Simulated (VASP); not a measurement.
Set up this calculation in VASP 6.6.1, as the native input.

```
Task                   : single point
Functional             : PBEsol
Potentials or basis    : VASP PAW PBE potentials, release 64 (Pd, O, Te)
Cutoff                 : 520 eV
k mesh                 : 12 × 12 × 1
Occupations            : fermi-dirac, width 0.02 eV
Spin                   : no spin polarisation
Dipole correction      : yes
Further INCAR settings : ALGO = Normal; EDIFF = 1e-06; NBANDS = 18
```

The structure of TePdO lies in POSCAR:

```
TePdO
1.0
    3.4804966141      0.0000000000      0.0000000000
   -1.7402483071      3.0141984855      0.0000000000
    0.0000000000      0.0000000000     29.6027251312
Pd O Te
1 1 1
Direct
    0.0000000000      0.0000000000      0.3119823121
    0.3333333333      0.6666666667      0.3410163473
    0.6666666667      0.3333333333      0.2590795320
```

The input as run:

INCAR

```
ALGO = Normal
DIPOL = 0.5 0.5 0.304
EDIFF = 1E-6
ENCUT = 520
GGA = PS
IDIPOL = 3
ISIF = 2
ISMEAR = -1
LASPH = True
LCHARG = True
LDIPOL = True
LELF = True
LREAL = False
LVACPOTAV = True
LVHAR = True
LWAVE = False
NBANDS = 18
NELM = 100
PREC = Accurate
SIGMA = 0.02
```

KPOINTS

```
k-points
0
Gamma
  12 12 1
```

Potentials or basis: VASP PAW PBE potentials, release 64 (Pd, O, Te).

Command:

```bash
$ cat potpaw_PBE.64/Pd/POTCAR potpaw_PBE.64/O/POTCAR potpaw_PBE.64/Te/POTCAR > POTCAR
$ mpirun -np 1 vasp_std > vasp.out
```

It gave:

| Item | Value |
| --- | --- |
| Largest force | 0.009 eV/Å |
| Band gap on the k mesh | zero (bands 11 and 12 overlap by 0.28 eV) |

Caveat: the PAW data sets were made with another functional, which shifts forces and pressure a little; spin-orbit coupling is left out, which moves the levels of the heavy elements.

Run time: 5.8 min on 1 thread of Oxide Virtual Turin-like Processor, with other jobs on the host, peak memory 0.47 GiB.
